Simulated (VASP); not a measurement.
Na:

```
Na
1.0
     3.76700    0.00000    0.00000
    -1.88350    3.26232    0.00000
     0.00000    0.00000    6.15400
Na
2
Direct
  0.33333 0.66667 0.25000
  0.66667 0.33333 0.75000
```

This isn't the form of Na at room conditions, which is bcc.

```yaml
Program: VASP 6.6.1
Task: relaxation of cell and atoms
Functional: LDA
Potentials_or_basis: VASP PAW LDA potentials, release 64 (Na_pv)
Cutoff: 500 eV
k_mesh: 8 × 8 × 4
Occupations: methfessel-paxton, width 0.05 eV
Spin: no spin polarisation
```

At the start: pressure -0.9 GPa; volume 37.81 Å³/atom.

Q: Where does the relaxation end?

A: Over 4 steps the energy falls by 14.1 meV/atom and the volume is 33.38 Å³/atom (-11.7 %); space group P6_3/mmc (No. 194, to 0.1 Å) before and after.

Step by step:
| step | energy change (eV) | largest force (eV/Å) | pressure (GPa) | volume (Å³) |
| --- | --- | --- | --- | --- |
| 1 | 0.0000 | 0.0000 | -0.93 | 75.63 |
| 2 | -0.0124 | 0.0000 | -0.74 | 73.24 |
| 3 | -0.0282 | 0.0000 | 0.05 | 66.38 |
| 4 | -0.0283 | 0.0000 | 0.00 | 66.76 |

Final structure:
```
Na
1.0
     3.61195    0.00000    0.00000
    -1.80597    3.12804    0.00000
     0.00000    0.00000    5.90846
Na
2
Direct
  0.33333 0.66667 0.25000
  0.66667 0.33333 0.75000
```

The LDA cell relaxation behind this (2 atoms in its input) took 44 s of wall time on one MPI rank of Intel Xeon 8481C. Launch command: `mpirun -np 1 vasp_std > vasp.out`. The host was shared with other jobs.
